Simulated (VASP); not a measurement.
# K8Nb8HO24 (a cell with a defect) in VASP: single point with PBEsol

Aim: the single point of K8Nb8HO24 (a cell with a defect) with PBEsol.

Program: VASP 6.6.1. These are calculated values, not measurements. Logs are shortened: lines on timing, memory, paths and dates and some standing lists are left out, and cuts for length are marked.

## Step 1: The cell of the first run

The cell holds a defect, 41 atoms: a = 7.973 Å, b = 7.973 Å, c = 7.973 Å, α = 90.00°, β = 90.00°, γ = 90.00°.

## Step 2: Single point, PBEsol, collinear spin

INCAR

```
SYSTEM = K8Nb8HO24
ALGO = Normal
EDIFF = 1E-6
ENCUT = 520
GGA = PS
GGA_COMPAT = .FALSE.
ISIF = 2
ISMEAR = -1
ISPIN = 2
ISYM = 0
LASPH = .TRUE.
LCHARG = .FALSE.
LMAXMIX = 4
LORBIT = 11
LREAL = Auto
LWAVE = .FALSE.
MAGMOM = 0 0 0 0 0 0.143 0 0.143 0 0 0 0 0 0 0 0 0 0 0 0.143 0 0 0 0.143 0 0 0 0 0 0 0.143 0.143 0 0 0 0 0 0 0 0 0.143
NBANDS = 190
NELM = 200
PREC = Accurate
SIGMA = 0.05
```

KPOINTS

```
Automatic mesh
0
Gamma
  1 1 1
  0.25 0.25 0.25
```

POSCAR

```
K8Nb8HO24
1.0
    7.9729600000      0.0000000000      0.0000000000
    0.0000000000      7.9729600000      0.0000000000
    0.0000000000      0.0000000000      7.9729600000
K Nb O H
8 8 24 1
Direct
    0.9978320000      0.9959170000      0.0005170000
    0.9965680000      0.9961220000      0.4930260000
    0.9992330000      0.4964040000      0.0022560000
    0.9978420000      0.4968520000      0.4941200000
    0.4972170000      0.9955150000      0.9960770000
    0.4957190000      0.0133400000      0.4870910000
    0.4980020000      0.4983430000      0.9975330000
    0.4969750000      0.4840120000      0.4905940000
    0.2412800000      0.2432520000      0.2382750000
    0.2404050000      0.2411590000      0.7398430000
    0.2472950000      0.7426150000      0.2483200000
    0.2402670000      0.7411140000      0.7482340000
    0.7426500000      0.2431630000      0.2379500000
    0.7416510000      0.2408930000      0.7397390000
    0.7454590000      0.7426450000      0.2523710000
    0.7636120000      0.7405600000      0.7555590000
    0.2526090000      0.2538490000      0.0003490000
    0.2523140000      0.2532060000      0.5011260000
    0.2538110000      0.7527600000      0.9978260000
    0.2514090000      0.7538580000      0.5008260000
    0.7536370000      0.2531310000      0.0005280000
    0.7528040000      0.2530020000      0.5013400000
    0.7450780000      0.7529060000      0.9988420000
    0.7433090000      0.7533640000      0.5028440000
    0.0024530000      0.2538860000      0.2505160000
    0.0028710000      0.2529700000      0.7513030000
    0.0004050000      0.7526260000      0.2488580000
    0.0012400000      0.7553180000      0.7494980000
    0.5027860000      0.2531680000      0.2492550000
    0.5030160000      0.2535610000      0.7509870000
    0.5003440000      0.7544860000      0.2512080000
    0.5019710000      0.7555950000      0.7301240000
    0.2515150000      0.0048560000      0.2499750000
    0.2522230000      0.0031750000      0.7508860000
    0.2528390000      0.5025110000      0.2512120000
    0.2513340000      0.5037050000      0.7513490000
    0.7523400000      0.0044820000      0.2506180000
    0.7537450000      0.0030800000      0.7522200000
    0.7518830000      0.5026330000      0.2512910000
    0.7555530000      0.5030460000      0.7535980000
    0.5155910000      0.7532120000      0.6073200000
```

Potentials or basis: VASP PAW PBE potentials, release 64 (K_sv, Nb_sv, O, H).

Command:

```bash
cat potpaw_PBE.64/K_sv/POTCAR potpaw_PBE.64/Nb_sv/POTCAR potpaw_PBE.64/O/POTCAR potpaw_PBE.64/H/POTCAR > POTCAR
mpirun -np 1 vasp_std > vasp.out
```

OUTCAR:

```text
SYSTEM = K8Nb8HO24
   EDIFF = 1E-6
   ENCUT = 520
   GGA = PS
   ISIF = 2
   ISMEAR = -1
   ISPIN = 2
   ISYM = 0
   LASPH = .TRUE.
   LORBIT = 11
   LREAL = Auto
   NELM = 200
   PREC = Accurate

 ion  position               nearest neighbor table
   1  0.998  0.996  0.001-  27 2.77  28 2.77  38 2.78  37 2.79  23 2.80  19 2.82  21 2.83  33 2.84
                            34 2.84  26 2.85  25 2.86   9 3.35  16 3.38  13 3.41
   2  0.997  0.996  0.493-  37 2.74  27 2.75  24 2.80  20 2.80  28 2.81  33 2.81  25 2.82  22 2.82
                            38 2.83  10 3.39
   3  0.999  0.496  0.002-  21 2.76  25 2.77  40 2.78  26 2.79  17 2.80  39 2.80  35 2.83  27 2.84
                            36 2.84  23 2.88  19 2.88  28 2.88  16 3.34   9 3.37  12 3.41  11 3.41
   4  0.998  0.497  0.494-  25 2.74  39 2.76  22 2.76  35 2.81  18 2.81  27 2.83  26 2.83  40 2.83
                            20 2.88  36 2.88  24 2.88  15 3.41  16 3.41  12 3.41  11 3.41  10 3.43
   5  0.497  0.996  0.996-  19 2.74  34 2.76  23 2.77  31 2.80  33 2.82  38 2.82  17 2.84  30 2.84
                            32 2.86  37 2.87  29 2.88  13 3.38
   6  0.496  0.013  0.487-  41 2.29  29 2.69  33 2.71  18 2.73  37 2.78  31 2.79  22 2.80  32 2.82
                            20 2.84  30 2.85  34 2.86  24 2.87  13 3.34  14 3.35   9 3.38  10 3.39
   7  0.498  0.498  0.998-  17 2.76  30 2.77  36 2.78  29 2.80  19 2.81  35 2.81  21 2.82  23 2.83
                            40 2.83  39 2.86  31 2.87  13 3.41
   8  0.497  0.484  0.491-  41 2.34  29 2.66  18 2.68  35 2.73  22 2.75  30 2.77  39 2.79  36 2.86
                            31 2.88  32 2.89  14 3.39  13 3.40   6 3.75
   9  0.241  0.243  0.238-  17 1.90  33 1.90  25 1.91  35 2.07  29 2.09  18 2.10   1 3.35   3 3.37
                             6 3.38
  10  0.240  0.241  0.740-  26 1.90  34 1.90  18 1.91  17 2.08  36 2.10  30 2.10   2 3.39   6 3.39
                             4 3.43
  11  0.247  0.743  0.248-  35 1.91  27 1.97  19 2.00  20 2.02  31 2.02  33 2.09   3 3.41   4 3.41

  12  0.240  0.741  0.748-  36 1.90  28 1.91  20 1.98  19 2.00  34 2.09  32 2.09   3 3.41   4 3.41

  13  0.743  0.243  0.238-  21 1.90  37 1.91  29 1.92  39 2.07  25 2.08  22 2.10   6 3.34   5 3.38
                             8 3.40   1 3.41   7 3.41
  14  0.742  0.241  0.740-  38 1.90  22 1.91  30 1.91  21 2.08  26 2.09  40 2.10   6 3.35   8 3.39

  15  0.745  0.743  0.252-  39 1.91  31 1.96  24 2.00  23 2.02  27 2.03  37 2.09   4 3.41
  16  0.764  0.741  0.756-  40 1.89  28 1.90  23 1.95  24 2.02  38 2.09  32 2.10   3 3.34   1 3.38
                             4 3.41
  17  0.253  0.254  0.000-   9 1.90  10 2.08   7 2.76   3 2.80   5 2.84
  18  0.252  0.253  0.501-  10 1.91   9 2.10   8 2.68   6 2.73   4 2.81
  19  0.254  0.753  0.998-  12 2.00  11 2.00   5 2.74   7 2.81   1 2.82   3 2.88
  20  0.251  0.754  0.501-  12 1.98  11 2.02   2 2.80   6 2.84   4 2.88
  21  0.754  0.253  0.001-  13 1.90  14 2.08   3 2.76   7 2.82   1 2.83
  22  0.753  0.253  0.501-  14 1.91  13 2.10   8 2.75   4 2.76   6 2.80   2 2.82
  23  0.745  0.753  0.999-  16 1.95  15 2.02   5 2.77   1 2.80   7 2.83   3 2.88
  24  0.743  0.753  0.503-  15 2.00  16 2.02   2 2.80   6 2.87   4 2.88
  25  0.002  0.254  0.251-   9 1.91  13 2.08   4 2.74   3 2.77   2 2.82   1 2.86
  26  0.003  0.253  0.751-  10 1.90  14 2.09   3 2.79   4 2.83   1 2.85
  27  0.000  0.753  0.249-  11 1.97  15 2.03   2 2.75   1 2.77   4 2.83   3 2.84
  28  0.001  0.755  0.749-  16 1.90  12 1.91   1 2.77   2 2.81   3 2.88
  29  0.503  0.253  0.249-  13 1.92   9 2.09   8 2.66   6 2.69   7 2.80   5 2.88
  30  0.503  0.254  0.751-  14 1.91  10 2.10   7 2.77   8 2.77   5 2.84   6 2.85
  31  0.500  0.754  0.251-  15 1.96  11 2.02   6 2.79   5 2.80   7 2.87   8 2.88
  32  0.502  0.756  0.730-  41 0.99  12 2.09  16 2.10   6 2.82   5 2.86   8 2.89
  33  0.252  0.005  0.250-   9 1.90  11 2.09   6 2.71   2 2.81   5 2.82   1 2.84
  34  0.252  0.003  0.751-  10 1.90  12 2.09   5 2.76   1 2.84   6 2.86
  35  0.253  0.503  0.251-  11 1.91   9 2.07   8 2.73   4 2.81   7 2.81   3 2.83
  36  0.251  0.504  0.751-  12 1.90  10 2.10   7 2.78   3 2.84   8 2.86   4 2.88
  37  0.752  0.004  0.251-  13 1.91  15 2.09   2 2.74   6 2.78   1 2.79   5 2.87
  38  0.754  0.003  0.752-  14 1.90  16 2.09   1 2.78   5 2.82   2 2.83
  39  0.752  0.503  0.251-  15 1.91  13 2.07   4 2.76   8 2.79   3 2.80   7 2.86
  40  0.756  0.503  0.754-  16 1.89  14 2.10   3 2.78   7 2.83   4 2.83
  41  0.516  0.753  0.607-  32 0.99   6 2.29   8 2.34

IMPORTANT INFORMATION: All symmetrisations will be switched off!
NOSYMM: (Re-)initialisation of all symmetry stuff for point group C_1.

----------------------------------------------------------------------------------------

                                     Primitive cell

  volume of cell :     506.8258

  direct lattice vectors                    reciprocal lattice vectors
     7.972960000  0.000000000  0.000000000     0.125423933  0.000000000  0.000000000
     0.000000000  7.972960000  0.000000000     0.000000000  0.125423933  0.000000000
     0.000000000  0.000000000  7.972960000     0.000000000  0.000000000  0.125423933

  length of vectors
     7.972960000  7.972960000  7.972960000     0.125423933  0.125423933  0.125423933

[... 133 lines left out ...]
   LSORBIT =      F    spin-orbit coupling
   LASPH  =      T    aspherical Exc in radial PAW
   ENCUT  =  520.0 eV  38.22 Ry    6.18 a.u.  14.82 14.82 14.82*2*pi/ulx,y,z
   NELM   =    200;   NELMIN=  2; NELMDL= -5     # of ELM steps
   EDIFF  = 0.1E-05   stopping-criterion for ELM
   LREAL  =      T    real-space projection
   EDIFFG = 0.1E-04   stopping-criterion for IOM
   NSW    =      0    number of steps for IOM
   IBRION =     -1    ionic relax: 0-MD 1-quasi-New 2-CG
   NFREE  =      0    steps in history (QN), initial steepest desc. (CG)
   ISIF   =      2    stress and relaxation
   ISYM   =      0    0-nonsym 1-usesym 2-fastsym
   POTIM  = 0.5000    time-step for ionic-motion
   TEBEG  =    0.0;   TEEND  =   0.0 temperature during run
   PSTRESS=    0.0 pullay stress
   NELECT =     321.0000    total number of electrons
   NUPDOWN=      -1.0000    fix difference up-down
   EMIN   =  10.00;   EMAX   =-10.00  energy-range for DOS
   EFERMI =   0.00;   METHOD = LEGACY
   ISMEAR =    -1;   SIGMA  =   0.05  broadening in eV -4-tet -1-fermi 0-gaus
   EFERMI_NEDOS =   21; number of points for ismear=-14 and -15
   IALGO  =     38    algorithm
   IMIX   =      4    mixing-type and parameters
     AMIX     =   0.40;   BMIX     =  1.00
     AMIX_MAG =   1.60;   BMIX_MAG =  1.00
  volume/ion in A,a.u.               =      12.36        83.42
  Fermi-wavevector in a.u.,A,eV,Ry     =   1.405908  2.656781 26.892969  1.976577
  Thomas-Fermi vector in A             =   2.528322
   LORBIT       =     11    0 simple, 1 ext, 2 COOP (PROOUT), +10 PAW based schemes
   GGA     = PS    functional components
   LHFCALC =     F    Hartree Fock is set to
   AEXX    =    0.0000 exact exchange contribution
   IVDW    =     0    specifies the selected vdW correction
   LEPSILON=     F    determine dielectric tensor
   LRPA    =     F    only Hartree local field effects (RPA)
 spin polarized calculation
  energy-cutoff  :      520.00
  volume of cell :      506.83
 maximum number of plane-waves:     13661
   NGX = 29   NGY = 29   NGZ = 29

 number of electron     321.0000025 magnetization       0.7771403

 Free energy of the ion-electron system (eV)
  ---------------------------------------------------
  ext. energy  EPLUGINS =         0.00000000
  ---------------------------------------------------
  free energy    TOTEN  =      -328.12564064 eV

  energy without entropy =     -328.06275234  energy(sigma->0) =     -328.09419649

 E-fermi :   5.7825     XC(G=0): -11.1379

 val. band max:        5.7289985765   @ k =  -0.2500  -0.2500   0.2500
 cond. band min:       5.8644010571   @ k =   0.2500  -0.2500   0.2500
 fundamental gap:      0.1354024806
 Fermi energy:         5.7824965337

 spin component 1

 k-point     1 :       0.2500    0.2500    0.2500
  band No.  band energies     occupation
      1     -51.1644      1.00000
      2     -51.1626      1.00000
      3     -51.1609      1.00000
      4     -51.1597      1.00000
      5     -51.1560      1.00000
      6     -51.1324      1.00000
[... 689 lines left out ...]
    171       7.5018      0.00000
    172       7.5375      0.00000
 Fermi energy:         5.7824965337

 spin component 2

 k-point     1 :       0.2500    0.2500    0.2500
  band No.  band energies     occupation
      1     -51.1588      1.00000
      2     -51.1567      1.00000
      3     -51.1520      1.00000
      4     -51.1467      1.00000
      5     -51.0457      1.00000
      6     -51.0108      1.00000
[... 689 lines left out ...]
    171       7.5624      0.00000
    172       7.5800      0.00000
 [bands above 172 left out]

------------------------ aborting loop because EDIFF is reached ----------------------------------------

  FORCE on cell =-STRESS in cart. coord.  units (eV):
  Direction    XX          YY          ZZ          XY          YZ          ZX
  --------------------------------------------------------------------------------------
  -------------------------------------------------------------------------------------
  Total       14.7294815      9.0009148      5.7789751      0.0714421     -0.1601524      0.8296431
  in kB       46.5628211     28.4536823     18.2684899      0.2258426     -0.5062735      2.6226670
  external PRESSURE =      31.0949978 kB  Pullay stress =       0.0000000 kB

 VOLUME and BASIS-vectors are now :
 -----------------------------------------------------------------------------
  energy-cutoff  :      520.00
  volume of cell :      506.83
      direct lattice vectors                 reciprocal lattice vectors
     7.972960000  0.000000000  0.000000000     0.125423933  0.000000000  0.000000000
     0.000000000  7.972960000  0.000000000     0.000000000  0.125423933  0.000000000
     0.000000000  0.000000000  7.972960000     0.000000000  0.000000000  0.125423933

 POSITION                                       TOTAL-FORCE (eV/Angst)
 -----------------------------------------------------------------------------------
      7.95567      7.94041      0.00412         0.014537      0.049357      0.004059
      7.94560      7.94204      3.93088         0.010044      0.046935      0.011753
      7.96684      3.95781      0.01799         0.002663     -0.030622     -0.007528
      7.95575      3.96138      3.93960         0.000798     -0.044234     -0.002416
      3.96429      7.93720      7.94168         0.000374      0.035069     -0.005434
      3.95235      0.10636      3.88356        -0.002706      0.035886      0.009792
[... 33 lines left out ...]
      6.02399      4.01077      6.00841        -0.050428      0.086166     -0.064439
      4.11079      6.00533      4.84214        -0.009519      0.023928     -0.075231
 -----------------------------------------------------------------------------------
    total drift:                               -0.025336     -0.029302     -0.004131

  FREE ENERGIE OF THE ION-ELECTRON SYSTEM (eV)
  ---------------------------------------------------
  free  energy   TOTEN  =      -328.1256406422 eV

  energy  without entropy=     -328.0627523397  energy(sigma->0) =     -328.09419649

 total charge

# of ion       s       p       d       tot
------------------------------------------
    1        1.960   5.585   0.050   7.595
    2        1.960   5.585   0.049   7.595
    3        1.960   5.586   0.050   7.596
    4        1.960   5.585   0.050   7.595
    5        1.960   5.585   0.048   7.592
    6        1.961   5.587   0.055   7.603
[... 33 lines left out ...]
   40        1.566   3.477   0.000   5.043
   41        0.600   0.127   0.000   0.727
--------------------------------------------------
tot         71.519 177.627  17.199 266.345

 magnetization (x)

# of ion       s       p       d       tot
------------------------------------------
    1        0.000  -0.000   0.001   0.000
    2        0.000  -0.000   0.000   0.000
    3        0.000  -0.000   0.001   0.001
    4        0.000  -0.000   0.001   0.001
    5        0.000  -0.000   0.000   0.000
    6        0.000   0.000   0.000   0.000
[... 33 lines left out ...]
   40       -0.000  -0.004   0.000  -0.004
   41        0.002   0.000   0.000   0.002
--------------------------------------------------
tot          0.004  -0.027   0.620   0.597
```

Run time: 33 min. Hardware: 1 thread of Intel Xeon 8259CL, shared host; peak memory 0.97 GiB.

Results:

```
Free energy                                           : -328.1256 eV
Pressure                                              : 3.1 GPa
Largest force                                         : 0.233 eV/Å
Band gap on the k mesh                                : 0.14 eV
Net moment                                            : 0.78 μB per cell
Site moments                                          : K +0.00; Nb +0.01, +0.13, +0.17, +0.16 (each value once); O -0.00, +0.00, -0.01, +0.01 (each value once); H +0.00 μB
Valence electrons inside the program's atomic spheres : K 7.59, 7.60 (each value once); Nb 10.46, 10.41, 10.49, 10.50 (each value once); O 5.05, 5.04, 5.03, 5.09, 5.16 (each value once); H 0.73
```

Forces on the atoms (eV/Å):
```
K    0.015  0.049  0.004
K    0.010  0.047  0.012
K    0.003 -0.031 -0.008
K    0.001 -0.044 -0.002
K    0.000  0.035 -0.005
K   -0.003  0.036  0.010
K   -0.001 -0.030 -0.012
K    0.003 -0.028  0.007
Nb   0.140  0.100  0.151
Nb   0.142  0.091  0.153
Nb   0.059  0.097  0.009
Nb  -0.010  0.123  0.183
Nb   0.154  0.079  0.139
Nb   0.162  0.086  0.144
Nb   0.054  0.096  0.166
Nb   0.065  0.115 -0.016
O   -0.045 -0.031 -0.055
O   -0.046 -0.029 -0.082
O    0.021 -0.027 -0.109
O    0.036 -0.039  0.012
O   -0.050 -0.021 -0.043
O   -0.049 -0.022 -0.071
O    0.005 -0.024 -0.058
O    0.026 -0.044  0.006
O   -0.069 -0.031 -0.042
O   -0.067 -0.026 -0.045
O   -0.045 -0.042  0.006
O    0.017 -0.059  0.022
O   -0.053 -0.028 -0.050
O   -0.060 -0.030 -0.047
O   -0.009 -0.044  0.007
O   -0.012 -0.056  0.099
O   -0.041 -0.153 -0.048
O   -0.050 -0.162 -0.037
O   -0.051  0.079 -0.056
O   -0.047  0.074 -0.059
O   -0.041 -0.149 -0.048
O   -0.048 -0.156 -0.041
O   -0.056  0.089 -0.054
O   -0.050  0.086 -0.064
H   -0.010  0.024 -0.075
```

Levels at points of the mesh, in eV from the valence-band top:
Spin up:
| k point | band 158 | band 159 | band 160 | band 161 | band 162 | band 163 | band 164 | band 165 |
| --- | --- | --- | --- | --- | --- | --- | --- | --- |
| (0.25, 0.25, 0.25) | -2.67 | -2.65 | -2.59 | -0.02 | 0.25 | 0.30 | 0.36 | 0.38 |
Spin down:
```csv
k point,band 157,band 158,band 159,band 160,band 161,band 162,band 163,band 164
"(0.25, 0.25, 0.25)",-2.71,-2.67,-2.65,-2.59,0.21,0.31,0.35,0.40
```

Caveat: the PAW data sets were made with another functional, which shifts forces and pressure a little.
